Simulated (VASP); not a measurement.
# HfTeSe in VASP: a series of runs

Runs on HfTeSe. Level: HSE06. Tasks: single point.

Program: VASP 6.6.1. These are calculated values, not measurements. Logs are shortened: lines on timing, memory, paths and dates and some standing lists are left out, and cuts for length are marked.

## (1) The cell of the first run

The cell holds a slab with vacuum, 3 atoms: a = 3.757 Å, b = 3.757 Å, c = 31.622 Å, α = 90.00°, β = 90.00°, γ = 120.00°.

## (2) Single point, HSE06 (strain -1.0%)

Contents of POSCAR:

```
HfTeSe
1.0
    3.7571618594      0.0000000000      0.0000000000
   -1.8785809297      3.2537976164      0.0000000000
    0.0000000000      0.0000000000     31.6221494008
Hf Se Te
1 1 1
Direct
    0.3333333333      0.6666666667      0.2884487533
    0.6666666667      0.3333333333      0.3380312984
    0.6666666667      0.3333333333      0.2273518513
```

Contents of INCAR.step1:

```
SYSTEM = HfTeSe
PREC = Accurate
ENCUT = 400
EDIFF = 1E-5
ISMEAR = 0
SIGMA = 0.01
LREAL = .False.
LASPH = .True.
NELM = 120
ALGO = Normal
ISIF = 2
LWAVE = .True.
LCHARG = .False.
LDIPOL = .True.
IDIPOL = 3
DIPOL = 0.5 0.5 0.285
NBANDS = 18
GGA = PE
GGA_COMPAT = .False.
NELMDL = -8
```

Contents of INCAR.step2:

```
SYSTEM = HfTeSe
PREC = Accurate
ENCUT = 400
EDIFF = 1E-6
ISMEAR = 0
SIGMA = 0.01
LREAL = .False.
LASPH = .True.
NELM = 120
ALGO = Normal
ISIF = 2
LWAVE = .False.
LCHARG = .False.
LDIPOL = .True.
IDIPOL = 3
DIPOL = 0.5 0.5 0.285
GGA = PE
LHFCALC = .True.
HFSCREEN = 0.2079
PRECFOCK = Normal
NBANDS = 18
ISTART = 1
GGA_COMPAT = .False.
```

Contents of KPOINTS:

```
regular mesh
0
Gamma
  6 6 1
  0 0 0
```

Potentials or basis: VASP PAW PBE potentials, release 64 (Hf_pv, Se, Te).

Started as:

```
$ cat potpaw_PBE.64/Hf_pv/POTCAR potpaw_PBE.64/Se/POTCAR potpaw_PBE.64/Te/POTCAR > POTCAR
$ cp INCAR.step1 INCAR
$ mpirun -np 1 vasp_std > vasp.out
$ cp INCAR.step2 INCAR
$ mpirun -np 1 vasp_std > vasp.out
```

OUTCAR:

```text
SYSTEM = HfTeSe
   PREC = Accurate
   ENCUT = 400
   EDIFF = 1E-6
   ISMEAR = 0
   LREAL = .False.
   LASPH = .True.
   NELM = 120
   ISIF = 2
   GGA = PE
   LHFCALC = .True.
   HFSCREEN = 0.2079
   PRECFOCK = Normal
   ISTART = 1

 ion  position               nearest neighbor table
   1  0.333  0.667  0.288-   2 2.68   2 2.68   2 2.68   3 2.90   3 2.90   3 2.90
   2  0.667  0.333  0.338-   1 2.68   1 2.68   1 2.68
   3  0.667  0.333  0.227-   1 2.90   1 2.90   1 2.90

  LATTYP: Found a hexagonal cell.
 ALAT       =     3.7571618594
 C/A-ratio  =     8.4164990980

  Lattice vectors:

 A1 = (   3.7571618594,   0.0000000000,   0.0000000000)
 A2 = (  -1.8785809297,   3.2537976164,   0.0000000000)
 A3 = (   0.0000000000,   0.0000000000,  31.6221494008)

Analysis of symmetry for initial positions (statically):
=====================================================================
 Subroutine PRICEL returns:
 Original cell was already a primitive cell.

 Routine SETGRP: Setting up the symmetry group for a
 hexagonal supercell.

 Subroutine GETGRP returns: Found  6 space group operations
 (whereof  6 operations were pure point group operations)
 out of a pool of 24 trial point group operations.

The static configuration has the point symmetry C_3v.

Analysis of symmetry for dynamics (positions and initial velocities):
=====================================================================
 Subroutine PRICEL returns:
 Original cell was already a primitive cell.

 Routine SETGRP: Setting up the symmetry group for a
 hexagonal supercell.

 Subroutine GETGRP returns: Found  6 space group operations
 (whereof  6 operations were pure point group operations)
 out of a pool of 24 trial point group operations.

The dynamic configuration has the point symmetry C_3v.

 Subroutine INISYM returns: Found  6 space group operations
 (whereof  6 operations are pure point group operations),
 and found     1 'primitive' translations

----------------------------------------------------------------------------------------

                                     Primitive cell

  volume of cell :     386.5822

  direct lattice vectors                    reciprocal lattice vectors
     3.757161859  0.000000000  0.000000000     0.266158350  0.153666595  0.000000000
    -1.878580930  3.253797616  0.000000000     0.000000000  0.307333190  0.000000000
     0.000000000  0.000000000 31.622149401     0.000000000  0.000000000  0.031623404

  length of vectors
     3.757161859  3.757161859 31.622149401     0.307333190  0.307333190  0.031623404

  position of ions in fractional coordinates (direct lattice)
     0.333333333  0.666666667  0.288448753
     0.666666667  0.333333333  0.338031298
     0.666666667  0.333333333  0.227351851

  ion indices of the primitive-cell ions
   primitive index   ion index
                 1           1
                 2           2
                 3           3

----------------------------------------------------------------------------------------

 KPOINTS: regular mesh

Automatic generation of k-mesh.
 Grid dimensions read from file:
 generate k-points for:    6    6    1

 Generating k-lattice:

  Cartesian coordinates                     Fractional coordinates (reciprocal lattice)
     0.044359725  0.025611099  0.000000000     0.166666667  0.000000000  0.000000000
     0.000000000  0.051222198  0.000000000     0.000000000  0.166666667  0.000000000
     0.000000000  0.000000000  0.031623404     0.000000000  0.000000000  1.000000000

  Length of vectors
     0.051222198  0.051222198  0.031623404

  Shift w.r.t. Gamma in fractional coordinates (k-lattice)
     0.000000000  0.000000000  0.000000000

 Subroutine IBZKPT returns following result:
 ===========================================

 Found      7 irreducible k-points:

 Following reciprocal coordinates:
            Coordinates               Weight
  0.000000  0.000000  0.000000      1.000000
  0.166667 -0.000000  0.000000      6.000000
  0.333333 -0.000000  0.000000      6.000000
  0.500000 -0.000000  0.000000      3.000000
  0.166667  0.166667  0.000000      6.000000
  0.333333  0.166667  0.000000     12.000000
  0.333333  0.333333  0.000000      2.000000
   k-points           NKPTS =      7   k-points in BZ     NKDIM =     36   number of bands    NBANDS=     18
   number of dos      NEDOS =    301   number of ions     NIONS =      3
   total plane-waves  NPLWV = 164640
   dimension x,y,z NGX =    28 NGY =   28 NGZ =  210
   dimension x,y,z NGXF=    56 NGYF=   56 NGZF=  420
   ions per type =               1   1   1
   NGX,Y,Z   is equivalent  to a cutoff of  12.39, 12.39, 11.04 a.u.
   NGXF,Y,Z  is equivalent  to a cutoff of  24.78, 24.78, 22.08 a.u.
 SYSTEM =  HfTeSe
   PREC   = accura    normal or accurate (medium, high low for compatibility)
   ISTART =      1    job   : 0-new  1-cont  2-samecut
   ICHARG =      0    charge: 1-file 2-atom 10-const
   ISPIN  =      1    spin polarized calculation?
   LNONCOLLINEAR =      F non collinear calculations
   LSORBIT =      F    spin-orbit coupling
   LASPH  =      T    aspherical Exc in radial PAW
   ENCUT  =  400.0 eV  29.40 Ry    5.42 a.u.   6.13  6.13 51.57*2*pi/ulx,y,z
   NELM   =    120;   NELMIN=  2; NELMDL=  0     # of ELM steps
   EDIFF  = 0.1E-05   stopping-criterion for ELM
   LREAL  =      F    real-space projection
   EDIFFG = 0.1E-04   stopping-criterion for IOM
   NSW    =      0    number of steps for IOM
   IBRION =     -1    ionic relax: 0-MD 1-quasi-New 2-CG
   NFREE  =      0    steps in history (QN), initial steepest desc. (CG)
   ISIF   =      2    stress and relaxation
   ISYM   =      3    0-nonsym 1-usesym 2-fastsym
   POTIM  = 0.5000    time-step for ionic-motion
   TEBEG  =    0.0;   TEEND  =   0.0 temperature during run
   PSTRESS=    0.0 pullay stress
   NELECT =      22.0000    total number of electrons
   NUPDOWN=      -1.0000    fix difference up-down
   EMIN   =  10.00;   EMAX   =-10.00  energy-range for DOS
   EFERMI =   0.00;   METHOD = LEGACY
   ISMEAR =     0;   SIGMA  =   0.01  broadening in eV -4-tet -1-fermi 0-gaus
   EFERMI_NEDOS =   21; number of points for ismear=-14 and -15
   IALGO  =     38    algorithm
   IMIX   =      1    mixing-type and parameters
     AMIX     =   0.40;   BMIX     =  1.00
     AMIX_MAG =   1.60;   BMIX_MAG =  1.00
  volume/ion in A,a.u.               =     128.86       869.60
  Fermi-wavevector in a.u.,A,eV,Ry     =   0.629702  1.189964  5.395046  0.396525
  Thomas-Fermi vector in A             =   1.692082
   LORBIT       =      0    0 simple, 1 ext, 2 COOP (PROOUT), +10 PAW based schemes
   GGA     = PE    functional components
   LHFCALC =     T    Hartree Fock is set to
   PRECFOCK=normal    Normal, Fast or Accurate (Low or Medium for compatibility)
   ENCUT4O =  -1.0   cutoff for four orbital integrals eV
   NKREDX  =     1    reduce k-point grid by
   NKREDY  =     1    reduce k-point grid by
   NKREDZ  =     1    reduce k-point grid by
   AEXX    =    0.2500 exact exchange contribution
   HFSCREEN=    0.2079 screening length (either q_TF or 0.3 A-1)
   HFSCREENC=   0.2079 screening length for correlation (either q_TF or 0.3 A-1)
   ENCUTFOCK=  -1.0 apply spherical cutoff to Coloumb kernel
   IVDW    =     0    specifies the selected vdW correction
   LEPSILON=     F    determine dielectric tensor
   LRPA    =     F    only Hartree local field effects (RPA)
 non-spin polarized calculation
 Gauss-broadening in eV      SIGMA  =   0.01
  energy-cutoff  :      400.00
  volume of cell :      386.58
 maximum number of plane-waves:      7098
 NGX is ok and might be reduce to    28
  NGX = 20; NGY = 20; NGZ =160

 number of electron      21.9999996 magnetization

 dipolmoment           0.000000      0.000000     -0.007452 electrons x Angstroem

 Free energy of the ion-electron system (eV)
  ---------------------------------------------------
  ext. energy  EPLUGINS =         0.00000000
  ---------------------------------------------------
  free energy    TOTEN  =       -22.98338431 eV

  energy without entropy =      -22.98338431  energy(sigma->0) =      -22.98338431

 E-fermi :  -3.7643     XC(G=0):  -1.9623

 val. band max:       -3.8116025547   @ k =   0.0000   0.0000   0.0000
 cond. band min:      -3.0246902507   @ k =   0.5000  -0.0000   0.0000
 fundamental gap:      0.7869123040
 Fermi energy:        -3.7643110834

 k-point     1 :       0.0000    0.0000    0.0000
  band No.  band energies     occupation
      1     -37.0650      2.00000
      2     -37.0650      2.00000
      3     -37.0317      2.00000
      4     -18.2805      2.00000
      5     -15.8612      2.00000
      6      -8.8539      2.00000
[... 10 lines left out ...]
     17       0.5586      0.00000
     18       1.8526      0.00000

 k-point     2 :       0.1667   -0.0000    0.0000
  band No.  band energies     occupation
      1     -37.1034      2.00000
      2     -37.0742      2.00000
      3     -37.0238      2.00000
      4     -18.0653      2.00000
      5     -15.6303      2.00000
      6      -8.4854      2.00000
[... 10 lines left out ...]
     17       1.7895      0.00000
     18       2.3069      0.00000

 k-point     3 :       0.3333   -0.0000    0.0000
  band No.  band energies     occupation
      1     -37.1789      2.00000
      2     -37.0921      2.00000
      3     -37.0079      2.00000
      4     -17.6195      2.00000
      5     -15.0338      2.00000
      6      -8.4787      2.00000
[... 10 lines left out ...]
     17       2.2973      0.00000
     18       3.1708      0.00000

 k-point     4 :       0.5000   -0.0000    0.0000
  band No.  band energies     occupation
      1     -37.2162      2.00000
      2     -37.1010      2.00000
      3     -36.9998      2.00000
      4     -17.3881      2.00000
      5     -14.6210      2.00000
      6      -9.1855      2.00000
[... 10 lines left out ...]
     17       2.0288      0.00000
     18       3.6104      0.00000

 k-point     5 :       0.1667    0.1667    0.0000
  band No.  band energies     occupation
      1     -37.1534      2.00000
      2     -37.0945      2.00000
      3     -37.0119      2.00000
      4     -17.7339      2.00000
      5     -15.2071      2.00000
      6      -7.9360      2.00000
[... 10 lines left out ...]
     17       2.7590      0.00000
     18       3.0609      0.00000

 k-point     6 :       0.3333    0.1667    0.0000
  band No.  band energies     occupation
      1     -37.1982      2.00000
      2     -37.1193      2.00000
      3     -37.0000      2.00000
      4     -17.3920      2.00000
      5     -14.6367      2.00000
      6      -8.7233      2.00000
[... 10 lines left out ...]
     17       2.5214      0.00000
     18       3.9048      0.00000

 k-point     7 :       0.3333    0.3333    0.0000
  band No.  band energies     occupation
      1     -37.1856      2.00000
      2     -37.1554      2.00000
      3     -36.9962      2.00000
      4     -17.2789      2.00000
      5     -14.4100      2.00000
      6      -8.2142      2.00000
[... 10 lines left out ...]
     17       2.5815      0.00000
     18       3.0399      0.00000

------------------------ aborting loop because EDIFF is reached ----------------------------------------

 vacuum level on the upper side and lower side of the slab       (xc-potential included)        -0.052         0.056

  FORCE on cell =-STRESS in cart. coord.  units (eV):
  Direction    XX          YY          ZZ          XY          YZ          ZX
  --------------------------------------------------------------------------------------
  -------------------------------------------------------------------------------------
  Total        0.2955993      0.2955993     -0.6255121     -0.0000000      0.0000000     -0.0000000
  in kB        1.2251019      1.2251019     -2.5924148     -0.0000000      0.0000000     -0.0000000
  external PRESSURE =      -0.0474037 kB  Pullay stress =       0.0000000 kB

 VOLUME and BASIS-vectors are now :
 -----------------------------------------------------------------------------
  energy-cutoff  :      400.00
  volume of cell :      386.58
      direct lattice vectors                 reciprocal lattice vectors
     3.757161859  0.000000000  0.000000000     0.266158350  0.153666595  0.000000000
    -1.878580930  3.253797616  0.000000000     0.000000000  0.307333190  0.000000000
     0.000000000  0.000000000 31.622149401     0.000000000  0.000000000  0.031623404

 POSITION                                       TOTAL-FORCE (eV/Angst)
 -----------------------------------------------------------------------------------
     -0.00000      2.16920      9.12137        -0.000000      0.000000     -0.113685
      1.87858      1.08460     10.68928        -0.000000     -0.000000     -0.104367
      1.87858      1.08460      7.18935         0.000000      0.000000      0.218052
 -----------------------------------------------------------------------------------
    total drift:                               -0.000001      0.000000     -0.000065

  FREE ENERGIE OF THE ION-ELECTRON SYSTEM (eV)
  ---------------------------------------------------
  free  energy   TOTEN  =       -22.9833843110 eV

  energy  without entropy=      -22.9833843110  energy(sigma->0) =      -22.98338431

 vacuum level on the upper side and lower side of the slab         2.011         2.121
```

Run time: 42 min. Hardware: 1 thread of Intel Xeon Platinum 8259CL at 2.50GHz (Skylake/Cascade Lake), shared host; peak memory 0.59 GiB.

Results:

```
Free energy            : -22.9834 eV
Largest force          : 0.218 eV/Å
Band gap on the k mesh : 0.79 eV (least direct gap 1.37 eV)
```

Forces on the atoms (eV/Å):
```
Hf   0.000  0.000 -0.114
Se   0.000  0.000 -0.104
Te   0.000  0.000  0.218
```

Caveat: the cell differs from its parent crystal (strain -1.0%); the PAW data sets were made with another functional, which shifts forces and pressure a little; spin-orbit coupling is left out, which moves the levels of the heavy elements.

## (3) Single point, HSE06

This run uses another cell than the first one.

Contents of POSCAR:

```
HfTeSe
1.0
    3.7951129893      0.0000000000      0.0000000000
   -1.8975564947      3.2866642589      0.0000000000
    0.0000000000      0.0000000000     31.6221494008
Hf Se Te
1 1 1
Direct
    0.3333333333      0.6666666667      0.2884648311
    0.6666666667      0.3333333333      0.3377155648
    0.6666666667      0.3333333333      0.2276515071
```

Contents of INCAR.step1:

```
  ALGO = Normal
  DIPOL = 0.5 0.5 0.285
  EDIFF = 1E-5
  ENCUT = 400
  GGA = PE
  GGA_COMPAT = F
  IDIPOL = 3
  ISIF = 2
  ISMEAR = 0
  LASPH = T
  LCHARG = F
  LDIPOL = T
  LREAL = F
  LWAVE = T
  NBANDS = 18
  NELM = 120
  NELMDL = -8
  PREC = Accurate
  SIGMA = 0.01
```

Contents of INCAR.step2:

```
  ALGO = Normal
  DIPOL = 0.5 0.5 0.285
  EDIFF = 1E-6
  ENCUT = 400
  GGA = PE
  GGA_COMPAT = F
  HFSCREEN = 0.2079
  IDIPOL = 3
  ISIF = 2
  ISMEAR = 0
  ISTART = 1
  LASPH = T
  LCHARG = F
  LDIPOL = T
  LHFCALC = T
  LREAL = F
  LWAVE = F
  NBANDS = 18
  NELM = 120
  PREC = Accurate
  PRECFOCK = Normal
  SIGMA = 0.01
```

Contents of KPOINTS:

```
k-points
0
Gamma
  6 6 1
```

Potentials or basis: VASP PAW PBE potentials, release 64 (Hf_pv, Se, Te).

Started as:

```
$ cat potpaw_PBE.64/Hf_pv/POTCAR potpaw_PBE.64/Se/POTCAR potpaw_PBE.64/Te/POTCAR > POTCAR
$ cp INCAR.step1 INCAR
$ mpirun -np 1 vasp_std > vasp.out
$ cp INCAR.step2 INCAR
$ mpirun -np 1 vasp_std > vasp.out
```

Wall time 46 min (1 thread of Intel Xeon Platinum 8259CL at 2.50GHz (Skylake/Cascade Lake), shared host); peak memory 0.59 GiB.

It converged, with:

* Free energy: -22.9847 eV
* Largest force: 0.209 eV/Å
* Band gap on the k mesh: 0.91 eV (least direct gap 1.48 eV)

Forces in eV/Å, atoms in the order of the input:
```
Hf   0.000  0.000 -0.103
Se   0.000  0.000 -0.106
Te   0.000  0.000  0.209
```

Levels at points of the mesh, in eV from the valence-band top:
```tsv
k point	band 8	band 9	band 10	band 11	band 12	band 13	band 14	band 15
(0.00, 0.00, 0.00)	-2.12	-1.11	0.00	0.00	2.56	4.08	4.08	4.27
(0.50, 0.00, 0.00)	-3.25	-2.46	-0.88	-0.57	0.91	4.28	4.42	4.56
```

Caveat: the PAW data sets were made with another functional, which shifts forces and pressure a little; spin-orbit coupling is left out, which moves the levels of the heavy elements.
